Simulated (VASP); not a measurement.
Runs of VASP 6.6.1 on Fe. It takes space group Im-3m (No. 229, cubic). Conventional cell: a = 2.730 Å, b = 2.730 Å, c = 2.730 Å, α = 90.00°, β = 90.00°, γ = 90.00°. Within 3.1 Å of Fe (site symmetry m-3m) lie 14 Fe at 2.36 to 2.73 Å. 

| smearing | gap on the mesh (eV) | pressure (GPa) |
| --- | --- | --- |
| methfessel-paxton 0.03 eV | none | (b) |
| methfessel-paxton 0.3 eV | none | -0.4 |
| gaussian 0.6 eV | none | (a) |
| methfessel-paxton 1 eV | none | 3.2 |
| methfessel-paxton 0.1 eV | none | -0.3 |

Alike in all rows: task single point; level r2SCAN; potentials or basis VASP PAW PBE potentials, release 64 (Fe); no spin polarisation; cell as given; k mesh 16 × 16 × 16; cutoff (eV) 660.

Q: Estimate the missing entries.

A: (a) 4.5; (b) -0.2.

Caveats: the PAW data sets were made with another functional, which shifts forces and pressure a little; the run has no spin polarisation; the cell stands under pressure (at least some runs); so wide a smearing shifts energies and pressures (at least some runs).

A gap of «none» marks levels without a gap at the run's occupations.

Run times: 5 timed runs behind this (r2SCAN single point) needed 55 to 90 s of wall time each (median 63 s), on one MPI rank of Intel Xeon 8481C. Launch command: `mpirun -np 1 vasp_std > vasp.out`. The hosts were shared, so the times are rough.
